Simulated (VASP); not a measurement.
# K7Mg8F23 (a cell with a defect) in VASP: notebook

Runs on K7Mg8F23 (a cell with a defect). Level: PBEsol. Tasks: single point, relaxation of the atoms.

Everything below comes from runs of VASP 6.6.1. Logs are shortened: lines on timing, memory, paths and dates and some standing lists are left out, and cuts for length are marked.

## (1) The cell of the first run

The cell holds a defect, 38 atoms: a = 7.983 Å, b = 7.983 Å, c = 7.983 Å, α = 90.00°, β = 90.00°, γ = 90.00°.

## (2) Single point, PBEsol

File INCAR:

```
SYSTEM = K7Mg8F23
ALGO = Normal ; EDIFF = 1E-6
ENCUT = 520 ; GGA = PS
GGA_COMPAT = .False. ; ISIF = 2
ISMEAR = -1 ; ISYM = -1
LASPH = .True. ; LCHARG = .True.
LELF = .True. ; LREAL = Auto
LVHAR = .True. ; LWAVE = .False.
NBANDS = 145 ; NELM = 120
PREC = Accurate ; SIGMA = 0.05
```

File KPOINTS:

```
explicit points
1
Reciprocal
  0.25000000   0.25000000   0.25000000 1
```

File POSCAR:

```
K7Mg8F23
1.0
    7.9825440000      0.0000000000      0.0000000000
    0.0000000000      7.9825440000      0.0000000000
    0.0000000000      0.0000000000      7.9825440000
K Mg F
7 8 23
Direct
    0.9904870000      0.9901430000      0.9992700000
    0.9954140000      0.9951930000      0.4993370000
    0.9904330000      0.5094160000      0.9993300000
    0.9898210000      0.5051850000      0.4993060000
    0.5098640000      0.9899990000      0.9993200000
    0.5055360000      0.9893090000      0.4992340000
    0.5104880000      0.5101720000      0.9993060000
    0.2536440000      0.2531620000      0.2669910000
    0.2536380000      0.2531550000      0.7317050000
    0.2523200000      0.7471370000      0.2486980000
    0.2522980000      0.7471480000      0.7498110000
    0.7474670000      0.2519790000      0.2488060000
    0.7474780000      0.2519500000      0.7499350000
    0.7471650000      0.7467740000      0.2533270000
    0.7471180000      0.7467360000      0.7452880000
    0.2417530000      0.2402640000      0.4993550000
    0.2484240000      0.7518740000      0.9992660000
    0.2437970000      0.7585720000      0.4992280000
    0.7528150000      0.2479690000      0.9993760000
    0.7584810000      0.2434650000      0.4993820000
    0.7511670000      0.7507410000      0.9993040000
    0.7566080000      0.7561840000      0.4993120000
    0.0083780000      0.2492780000      0.2328600000
    0.0084550000      0.2490640000      0.7661990000
    0.0009520000      0.7500700000      0.2501980000
    0.0008900000      0.7502520000      0.7483620000
    0.4931970000      0.2450580000      0.2243760000
    0.4931380000      0.2453380000      0.7746740000
    0.4992550000      0.7568760000      0.2439630000
    0.4992280000      0.7566860000      0.7546250000
    0.2494880000      0.0080250000      0.2320480000
    0.2497240000      0.0079570000      0.7664230000
    0.2455070000      0.4927300000      0.2245850000
    0.2452400000      0.4928230000      0.7737180000
    0.7505220000      0.0005700000      0.2502390000
    0.7503210000      0.0005840000      0.7484310000
    0.7570790000      0.4988620000      0.2439530000
    0.7573340000      0.4988450000      0.7546960000
```

Potentials or basis: VASP PAW PBE potentials, release 64 (K_sv, Mg, F).

The run is started by

```
$ cat potpaw_PBE.64/K_sv/POTCAR potpaw_PBE.64/Mg/POTCAR potpaw_PBE.64/F/POTCAR > POTCAR
$ mpirun -np 1 vasp_std > vasp.out
```

OUTCAR:

```text
SYSTEM = K7Mg8F23
   EDIFF = 1E-6
   ENCUT = 520
   GGA = PS
   ISIF = 2
   ISMEAR = -1
   ISYM = -1
   LASPH = .True.
   LREAL = Auto
   NELM = 120
   PREC = Accurate

 ion  position               nearest neighbor table
   1  0.990  0.990  0.999-  21 2.70  26 2.77  35 2.77  36 2.77  25 2.77  31 2.78  24 2.78  32 2.79
                            23 2.79  19 2.80  17 2.80  14 3.41  15 3.41  13 3.48  11 3.48  10 3.48
   2  0.995  0.995  0.499-  22 2.70  18 2.74  20 2.74  16 2.77  26 2.79  35 2.79  36 2.79  25 2.79
                            14 3.42  15 3.42   8 3.45   9 3.45  12 3.48  13 3.48  11 3.48  10 3.48
   3  0.990  0.509  0.999-  38 2.70  37 2.70  21 2.71  33 2.72  34 2.72  25 2.78  26 2.78  24 2.79
                            23 2.79  19 2.82  17 2.83  14 3.39  15 3.39  10 3.45  11 3.46  13 3.46
   4  0.990  0.505  0.499-  22 2.73  38 2.76  37 2.76  20 2.79  25 2.79  26 2.79  14 3.37  15 3.37
                            12 3.44  13 3.44   8 3.45   9 3.45  11 3.48  10 3.48
   5  0.510  0.990  0.999-  29 2.70  30 2.70  21 2.71  28 2.72  27 2.72  36 2.78  35 2.78  32 2.79
                            31 2.79  17 2.82  19 2.83  14 3.39  15 3.39  13 3.45  12 3.45  10 3.46
   6  0.506  0.989  0.499-  22 2.73  29 2.76  30 2.76  18 2.79  35 2.79  36 2.79  14 3.36  15 3.37
                            10 3.44  11 3.44   8 3.45   9 3.45  12 3.48  13 3.48
   7  0.510  0.510  0.999-  21 2.72  30 2.77  37 2.77  29 2.77  38 2.78  28 2.78  27 2.78  33 2.78
                            34 2.78  17 2.85  19 2.85  15 3.35  14 3.35  10 3.43  13 3.43  11 3.43
   8  0.254  0.253  0.267-  16 1.86  33 1.94  27 1.94  31 1.98  23 1.98   6 3.45   4 3.45   2 3.45
                             7 3.60   5 3.63   3 3.63   1 3.66
   9  0.254  0.253  0.732-  16 1.86  28 1.94  34 1.94  24 1.98  32 1.98   6 3.45   4 3.45   2 3.45
                             7 3.60   5 3.63   3 3.63   1 3.66
  10  0.252  0.747  0.249-  29 1.97  17 1.99  18 2.00  25 2.01  33 2.04  31 2.09   7 3.43   6 3.44
                             3 3.45   5 3.46   1 3.48   4 3.48   2 3.48
  11  0.252  0.747  0.750-  30 1.97  17 1.99  18 2.00  26 2.01  34 2.04  32 2.09   7 3.43   6 3.44
                             3 3.46   5 3.46   1 3.48   4 3.48   2 3.48
  12  0.747  0.252  0.249-  37 1.97  19 1.99  20 2.00  35 2.01  27 2.04  23 2.09   7 3.43   4 3.44
                             5 3.45   3 3.46   1 3.48   2 3.48   6 3.48
  13  0.747  0.252  0.750-  38 1.97  19 1.99  20 2.00  36 2.01  28 2.04  24 2.09   7 3.43   4 3.44
                             5 3.45   3 3.46   1 3.48   2 3.48   6 3.48
  14  0.747  0.747  0.253-  22 1.97  37 1.98  29 1.98  25 2.03  35 2.03  21 2.03   7 3.35   6 3.36
                             4 3.37   5 3.39   3 3.39   1 3.41   2 3.42
  15  0.747  0.747  0.745-  22 1.97  30 1.98  38 1.98  26 2.03  36 2.03  21 2.03   7 3.35   6 3.37
                             4 3.37   5 3.39   3 3.39   1 3.41   2 3.42
  16  0.242  0.240  0.499-   9 1.86   8 1.86   2 2.77
  17  0.248  0.752  0.999-  10 1.99  11 1.99   1 2.80   5 2.82   3 2.83   7 2.85
  18  0.244  0.759  0.499-  10 2.00  11 2.00   2 2.74   6 2.79
  19  0.753  0.248  0.999-  12 1.99  13 1.99   1 2.80   3 2.82   5 2.83   7 2.85
  20  0.758  0.243  0.499-  13 2.00  12 2.00   2 2.74   4 2.79
  21  0.751  0.751  0.999-  15 2.03  14 2.03   1 2.70   5 2.71   3 2.71   7 2.72
  22  0.757  0.756  0.499-  15 1.97  14 1.97   2 2.70   6 2.73   4 2.73
  23  0.008  0.249  0.233-   8 1.98  12 2.09   1 2.79   3 2.79
  24  0.008  0.249  0.766-   9 1.98  13 2.09   1 2.78   3 2.79
  25  0.001  0.750  0.250-  10 2.01  14 2.03   1 2.77   3 2.78   4 2.79   2 2.79
  26  0.001  0.750  0.748-  11 2.01  15 2.03   1 2.77   3 2.78   2 2.79   4 2.79
  27  0.493  0.245  0.224-   8 1.94  12 2.04   5 2.72   7 2.78
  28  0.493  0.245  0.775-   9 1.94  13 2.04   5 2.72   7 2.78
  29  0.499  0.757  0.244-  10 1.97  14 1.98   5 2.70   6 2.76   7 2.77
  30  0.499  0.757  0.755-  11 1.97  15 1.98   5 2.70   6 2.76   7 2.77
  31  0.249  0.008  0.232-   8 1.98  10 2.09   1 2.78   5 2.79
[... 39 lines left out ...]
   TEBEG  =    0.0;   TEEND  =   0.0 temperature during run
   PSTRESS=    0.0 pullay stress
   NELECT =     240.0000    total number of electrons
   NUPDOWN=      -1.0000    fix difference up-down
   EMIN   =  10.00;   EMAX   =-10.00  energy-range for DOS
   EFERMI =   0.00;   METHOD = LEGACY
   ISMEAR =    -1;   SIGMA  =   0.05  broadening in eV -4-tet -1-fermi 0-gaus
   EFERMI_NEDOS =   21; number of points for ismear=-14 and -15
   IALGO  =     38    algorithm
   IMIX   =      4    mixing-type and parameters
     AMIX     =   0.40;   BMIX     =  1.00
     AMIX_MAG =   1.60;   BMIX_MAG =  1.00
  volume/ion in A,a.u.               =      13.39        90.33
  Fermi-wavevector in a.u.,A,eV,Ry     =   1.274492  2.408441 22.100364  1.624331
  Thomas-Fermi vector in A             =   2.407257
   LORBIT       =      0    0 simple, 1 ext, 2 COOP (PROOUT), +10 PAW based schemes
   GGA     = PS    functional components
   LHFCALC =     F    Hartree Fock is set to
   AEXX    =    0.0000 exact exchange contribution
   IVDW    =     0    specifies the selected vdW correction
   LEPSILON=     F    determine dielectric tensor
   LRPA    =     F    only Hartree local field effects (RPA)
 non-spin polarized calculation
  energy-cutoff  :      520.00
  volume of cell :      508.66
 maximum number of plane-waves:     13679
 NGX is ok and might be reduce to    60

 number of electron     239.9999786 magnetization

 Free energy of the ion-electron system (eV)
  ---------------------------------------------------
  ext. energy  EPLUGINS =         0.00000000
  ---------------------------------------------------
  free energy    TOTEN  =      -191.47825026 eV

  energy without entropy =     -191.47825026  energy(sigma->0) =     -191.47825026

 E-fermi :  -0.8164     XC(G=0):  -9.5040

 val. band max:       -2.0648809994   @ k =   0.2500   0.2500   0.2500
 cond. band min:       4.5585710343   @ k =   0.2500   0.2500   0.2500
 fundamental gap:      6.6234520337
 Fermi energy:        -0.8163688478

 k-point     1 :       0.2500    0.2500    0.2500
  band No.  band energies     occupation
      1     -27.6603      2.00000
      2     -27.6562      2.00000
      3     -27.4844      2.00000
      4     -27.4703      2.00000
      5     -27.4394      2.00000
      6     -27.3474      2.00000
[... 124 lines left out ...]
    131       8.4966      0.00000
    132       8.6974      0.00000
 [bands above 132 left out]

------------------------ aborting loop because EDIFF is reached ----------------------------------------

  FORCE on cell =-STRESS in cart. coord.  units (eV):
  Direction    XX          YY          ZZ          XY          YZ          ZX
  --------------------------------------------------------------------------------------
  -------------------------------------------------------------------------------------
  Total       -3.3885121     -3.3900759      0.7435991     -0.2480083     -0.1724591     -0.1655582
  in kB      -10.6732249    -10.6781505      2.3422080     -0.7811832     -0.5432161     -0.5214797
  external PRESSURE =      -6.3363891 kB  Pullay stress =       0.0000000 kB

 VOLUME and BASIS-vectors are now :
 -----------------------------------------------------------------------------
  energy-cutoff  :      520.00
  volume of cell :      508.66
      direct lattice vectors                 reciprocal lattice vectors
     7.982544000  0.000000000  0.000000000     0.125273346  0.000000000  0.000000000
     0.000000000  7.982544000  0.000000000     0.000000000  0.125273346  0.000000000
     0.000000000  0.000000000  7.982544000     0.000000000  0.000000000  0.125273346

 POSITION                                       TOTAL-FORCE (eV/Angst)
 -----------------------------------------------------------------------------------
      7.90661      7.90386      7.97672         0.000221     -0.001856     -0.003422
      7.94594      7.94417      3.98598        -0.003848     -0.004058      0.001235
      7.90618      4.06644      7.97720         0.001683     -0.002268     -0.000633
      7.90129      4.03266      3.98573         0.010955     -0.005060      0.000625
      4.07001      7.90271      7.97712        -0.000730     -0.000230     -0.002403
      4.03546      7.89720      3.98516        -0.001924      0.012422      0.003160
[... 30 lines left out ...]
      6.04342      3.98219      1.94737        -0.008621      0.003776      0.013259
      6.04545      3.98205      6.02439        -0.010659      0.001508     -0.007697
 -----------------------------------------------------------------------------------
    total drift:                                0.021930      0.003338     -0.012913

  FREE ENERGIE OF THE ION-ELECTRON SYSTEM (eV)
  ---------------------------------------------------
  free  energy   TOTEN  =      -191.4782502611 eV

  energy  without entropy=     -191.4782502610  energy(sigma->0) =     -191.47825026
```

It took 89 s on 1 thread of Intel Xeon 6975P-C (Granite Rapids), shared host; peak memory 0.48 GiB.

What came out:

| Quantity | Value |
| --- | --- |
| Free energy | -191.4783 eV |
| Pressure | -0.6 GPa |
| Largest force | 0.023 eV/Å |
| Band gap on the k mesh | 6.62 eV |

Forces on the atoms (eV/Å):
```
K    0.000 -0.002 -0.003
K   -0.004 -0.004  0.001
K    0.002 -0.002 -0.001
K    0.011 -0.005  0.001
K   -0.001  0.000 -0.002
K   -0.002  0.012  0.003
K   -0.002 -0.001  0.001
Mg   0.008  0.006  0.021
Mg   0.006  0.005 -0.020
Mg   0.006  0.001  0.001
Mg   0.007  0.000 -0.002
Mg   0.000  0.005  0.002
Mg  -0.001  0.008 -0.001
Mg  -0.004 -0.004  0.002
Mg  -0.004 -0.002 -0.002
F    0.001  0.004 -0.002
F   -0.001 -0.001  0.002
F    0.009 -0.010  0.000
F   -0.004 -0.001  0.001
F   -0.007  0.009 -0.001
F    0.003  0.003 -0.002
F   -0.009 -0.009  0.001
F   -0.009  0.001  0.004
F   -0.008  0.003 -0.006
F    0.000 -0.002 -0.002
F    0.000 -0.001  0.004
F   -0.004  0.008  0.006
F   -0.002  0.009 -0.011
F    0.001 -0.011  0.013
F    0.002 -0.009 -0.008
F    0.002 -0.007  0.006
F    0.002 -0.002 -0.004
F    0.009 -0.001  0.007
F    0.012  0.000 -0.009
F    0.000  0.000 -0.001
F    0.000 -0.003 -0.001
F   -0.009  0.004  0.013
F   -0.011  0.002 -0.008
```

Levels at points of the mesh, in eV from the valence-band top:
```tsv
k point	band 116	band 117	band 118	band 119	band 120	band 121	band 122	band 123	band 124	band 125
(0.25, 0.25, 0.25)	-0.17	-0.08	-0.06	-0.02	0.00	6.62	8.14	9.08	9.24	9.73
```

Caveat: the PAW data sets were made with another functional, which shifts forces and pressure a little.

## (3) Relaxation of the atoms, PBEsol

File INCAR:

```
ALGO = Normal
EDIFF = 1E-7
EDIFFG = -0.03
ENCUT = 520
GGA = PS
GGA_COMPAT = False
IBRION = 2
ISIF = 2
ISMEAR = -1
ISYM = -1
LASPH = True
LCHARG = False
LREAL = Auto
LWAVE = False
NELM = 120
NELMIN = 4
NSW = 100
PREC = Accurate
SIGMA = 0.05
```

KPOINTS is that of step 2.

File POSCAR:

```
K7Mg8F23
1.0
    7.9825440000      0.0000000000      0.0000000000
    0.0000000000      7.9825440000      0.0000000000
    0.0000000000      0.0000000000      7.9825440000
K Mg F
7 8 23
Direct
    0.0005680000      0.0012090000      0.9968510000
    0.9971730000      0.0008510000      0.4971330000
    0.9974890000      0.4991280000      0.9991160000
    0.0001330000      0.4992310000      0.4979440000
    0.5007710000      0.9992310000      0.9958160000
    0.5025540000      0.0006100000      0.5003260000
    0.5002990000      0.5008350000      0.9992910000
    0.2499120000      0.2507030000      0.2509400000
    0.2518500000      0.2477550000      0.7517550000
    0.2501940000      0.7481840000      0.2513500000
    0.2515630000      0.7524040000      0.7509530000
    0.7471250000      0.2429950000      0.2512840000
    0.7459140000      0.2467770000      0.7507210000
    0.7475300000      0.7460940000      0.2480840000
    0.7549600000      0.7488530000      0.7490730000
    0.2555560000      0.2482040000      0.5004160000
    0.2468610000      0.7494200000      0.9959930000
    0.2528090000      0.7485760000      0.5006940000
    0.7509160000      0.2466940000      0.9985150000
    0.7431900000      0.2552270000      0.4978400000
    0.7501950000      0.7477260000      0.9962520000
    0.7489700000      0.7529550000      0.5009060000
    0.0000830000      0.2476350000      0.2512400000
    0.9984900000      0.2516380000      0.7466260000
    0.0035160000      0.7494230000      0.2493240000
    0.0028640000      0.7485370000      0.7481340000
    0.5033370000      0.2504760000      0.2510780000
    0.4940990000      0.2512640000      0.7522150000
    0.4983060000      0.7526540000      0.2487430000
    0.5030910000      0.7504410000      0.7521250000
    0.2504840000      0.9984970000      0.2460870000
    0.2472310000      0.9962560000      0.7480840000
    0.2529310000      0.5024420000      0.2486800000
    0.2501850000      0.5057170000      0.7490430000
    0.7551600000      0.0028090000      0.2497730000
    0.7499390000      0.9987410000      0.7478740000
    0.7493320000      0.4997060000      0.2517930000
    0.7493450000      0.4996490000      0.7521700000
```

Potentials or basis: VASP PAW PBE potentials, release 64 (K_sv, Mg, F).

The run is started by

```
$ cat potpaw_PBE.64/K_sv/POTCAR potpaw_PBE.64/Mg/POTCAR potpaw_PBE.64/F/POTCAR > POTCAR
$ mpirun -np 1 vasp_std > vasp.out
```

It took 16 min on 1 thread of Intel Xeon 6975P-C (Granite Rapids), shared host; peak memory 0.57 GiB.

The run converged. Its results:

| Quantity | Value |
| --- | --- |
| Free energy | -191.4778 eV |
| Energy gained by relaxing | 49.8 meV/atom |
| Ionic steps | 14 |
| Pressure after relaxing | -0.6 GPa |
| Largest force after relaxing | 0.019 eV/Å |
| Band gap on the k mesh | 6.62 eV |

Forces in eV/Å, atoms in the order of the input:
```
K    0.008  0.010  0.002
K    0.000  0.000  0.006
K    0.003 -0.005 -0.002
K   -0.010 -0.004  0.002
K   -0.007 -0.001 -0.003
K   -0.004 -0.011 -0.001
K   -0.001 -0.002 -0.004
Mg   0.004  0.001 -0.008
Mg   0.003  0.011 -0.006
Mg  -0.003 -0.004  0.005
Mg   0.002 -0.002 -0.001
Mg  -0.002  0.004  0.002
Mg   0.002  0.001 -0.005
Mg  -0.009  0.002 -0.003
Mg  -0.005  0.000  0.006
F   -0.008 -0.001  0.011
F    0.008  0.000  0.002
F   -0.008  0.001  0.002
F   -0.001  0.003 -0.001
F    0.012  0.001  0.000
F   -0.013 -0.013 -0.003
F    0.004  0.003  0.000
F    0.004  0.004 -0.004
F    0.005  0.002  0.007
F   -0.008 -0.007  0.005
F   -0.004 -0.006 -0.003
F    0.006  0.002 -0.004
F    0.013  0.000 -0.009
F    0.000 -0.002  0.008
F   -0.003 -0.001 -0.002
F    0.010  0.002  0.005
F    0.015  0.000  0.000
F   -0.007  0.011 -0.002
F    0.004  0.001 -0.001
F   -0.014 -0.004  0.008
F   -0.007 -0.006 -0.009
F    0.003  0.001  0.005
F    0.009  0.005 -0.004
```

Stress tensor (GPa, compression positive):
```
-1.07 -0.08 -0.05
-0.08 -1.07 -0.05
-0.05 -0.05  0.26
```

Step by step:
| step | energy change (eV) | largest force (eV/Å) | pressure (GPa) |
| --- | --- | --- | --- |
| 1 | 0.0000 | 3.1503 | -1.18 |
| 2 | -1.4459 | 0.8635 | -0.78 |
| 3 | -1.5829 | 0.5556 | -0.44 |
| 4 | -1.7075 | 0.3718 | -0.47 |
| 5 | -1.7973 | 0.4680 | -0.44 |
| 6 | -1.8614 | 0.3099 | -0.51 |
| 7 | -1.8650 | 0.4832 | -0.53 |
| 8 | -1.8765 | 0.5049 | -0.60 |
| 9 | -1.8803 | 0.1952 | -0.58 |
| 10 | -1.8876 | 0.0870 | -0.62 |
| 11 | -1.8878 | 0.1256 | -0.62 |
| 12 | -1.8912 | 0.0314 | -0.62 |
| 13 | -1.8917 | 0.0502 | -0.62 |
| 14 | -1.8925 | 0.0188 | -0.63 |

Final structure:
```cif
data_structure
_symmetry_space_group_name_H-M 'P 1'
_symmetry_Int_Tables_number 1
_cell_length_a 7.9825
_cell_length_b 7.9825
_cell_length_c 7.9825
_cell_angle_alpha 90.000
_cell_angle_beta 90.000
_cell_angle_gamma 90.000
_cell_volume 508.66
loop_
_atom_site_label
_atom_site_type_symbol
_atom_site_fract_x
_atom_site_fract_y
_atom_site_fract_z
_atom_site_occupancy
K1 K 0.99019 0.98968 0.99890 1
K2 K 0.99528 0.99517 0.49901 1
K3 K 0.99030 0.50958 0.99930 1
K4 K 0.99102 0.50515 0.49923 1
K5 K 0.51026 0.98989 0.99947 1
K6 K 0.50570 0.99073 0.49918 1
K7 K 0.51045 0.51033 0.99971 1
Mg1 Mg 0.25380 0.25300 0.26726 1
Mg2 Mg 0.25330 0.25295 0.73163 1
Mg3 Mg 0.25279 0.74710 0.24856 1
Mg4 Mg 0.25247 0.74706 0.74955 1
Mg5 Mg 0.74736 0.25214 0.24908 1
Mg6 Mg 0.74680 0.25227 0.75005 1
Mg7 Mg 0.74749 0.74674 0.25345 1
Mg8 Mg 0.74703 0.74674 0.74505 1
F1 F 0.24392 0.23985 0.49936 1
F2 F 0.24819 0.75143 0.99911 1
F3 F 0.24466 0.75811 0.49901 1
F4 F 0.75346 0.24802 0.99957 1
F5 F 0.75601 0.24366 0.49957 1
F6 F 0.75185 0.75115 0.99932 1
F7 F 0.75628 0.75591 0.49926 1
F8 F 0.00810 0.24968 0.23477 1
F9 F 0.00773 0.24957 0.76420 1
F10 F 0.00140 0.74974 0.25022 1
F11 F 0.00088 0.74996 0.74810 1
F12 F 0.49320 0.24467 0.22433 1
F13 F 0.49239 0.24522 0.77612 1
F14 F 0.49959 0.75705 0.24376 1
F15 F 0.49928 0.75690 0.75467 1
F16 F 0.24896 0.00788 0.23174 1
F17 F 0.24856 0.00776 0.76614 1
F18 F 0.24624 0.49240 0.22479 1
F19 F 0.24523 0.49271 0.77319 1
F20 F 0.75158 0.00063 0.25008 1
F21 F 0.75046 0.00078 0.74861 1
F22 F 0.75662 0.49898 0.24415 1
F23 F 0.75609 0.49897 0.75480 1
```

Levels at points of the mesh, in eV from the valence-band top:
```csv
k point,band 117,band 118,band 119,band 120,band 121,band 122,band 123,band 124
"(0.25, 0.25, 0.25)",-0.08,-0.06,-0.02,0.00,6.62,8.14,9.09,9.24
```

Caveat: the PAW data sets were made with another functional, which shifts forces and pressure a little.
